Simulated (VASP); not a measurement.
Input of a VASP 6.6.1 run:

The input POSCAR:

```
BAs
1.0
    0.0000000000      2.3885000000      2.3885000000
    2.3885000000      0.0000000000      2.3885000000
    2.3885000000      2.3885000000      0.0000000000
B As
1 1
Direct
    0.0000000000      0.0000000000      0.0000000000
    0.2709336404      0.2290663596      0.2709336404
```

INCAR.step1

```
PREC     = Accurate       # precision mode
ENCUT    = 550            # plane-wave cutoff, eV
ISMEAR   = -1             # smearing method
SIGMA    = 0.05           # smearing width, eV
LREAL    = F              # projectors in reciprocal space
LASPH    = T              # aspherical terms in the spheres
NELM     = 120            # most SCF steps
NBANDS   = 11             # bands
GGA      = PE             # functional
ALGO     = Normal         # electronic algorithm
EDIFF    = 1E-5           # SCF threshold, eV
LWAVE    = T              # write WAVECAR
LCHARG   = F              # write CHGCAR
GGA_COMPAT= F
```

File INCAR.step2:

```
PREC     = Accurate       # precision mode
ENCUT    = 550            # plane-wave cutoff, eV
EDIFF    = 1E-6           # SCF threshold, eV
ISMEAR   = -1             # smearing method
SIGMA    = 0.05           # smearing width, eV
LREAL    = F              # projectors in reciprocal space
LASPH    = T              # aspherical terms in the spheres
NELM     = 120            # most SCF steps
ALGO     = Normal         # electronic algorithm
ISIF     = 2              # what is computed and relaxed
LWAVE    = F              # write WAVECAR
LCHARG   = T              # write CHGCAR
METAGGA  = R2SCAN         # meta-GGA
LMIXTAU  = T            
LELF     = T              # ELF
LVHAR    = T            
NBANDS   = 11             # bands
ISTART   = 1            
GGA_COMPAT= F
```

File KPOINTS:

```
Automatic mesh
0
Gamma
  6 6 6
```

Potentials or basis: VASP PAW PBE potentials, release 64 (B, As).

Command:

```sh
$ cat potpaw_PBE.64/B/POTCAR potpaw_PBE.64/As/POTCAR > POTCAR
$ cp INCAR.step1 INCAR
$ mpirun -np 1 vasp_std > vasp.out
$ cp INCAR.step2 INCAR
$ mpirun -np 1 vasp_std > vasp.out
```

**Question.** What does it give for the pressure?

**Answer.** 1.6 GPa.

**Question.** Predict the band gap on the k mesh.

**Answer.** 0.57 eV (least direct gap 2.13 eV).

**Question.** What does it give for the largest force?

**Answer.** 1.711 eV/Å.

Stress tensor (GPa, compression positive):
```
 1.88  0.00 -4.05
 0.00  1.01  0.00
-4.05  0.00  1.88
```

Caveat: semilocal functionals underestimate gaps, and a narrow one can read as zero; the PAW data sets were made with another functional, which shifts forces and pressure a little. A k mesh can miss the band edges.

Cost: the r2SCAN single point behind this (2 atoms in its input) took 52 s on one MPI rank of Intel Xeon Platinum 8375C (Ice Lake). The host was shared with other jobs, which can slow a run.
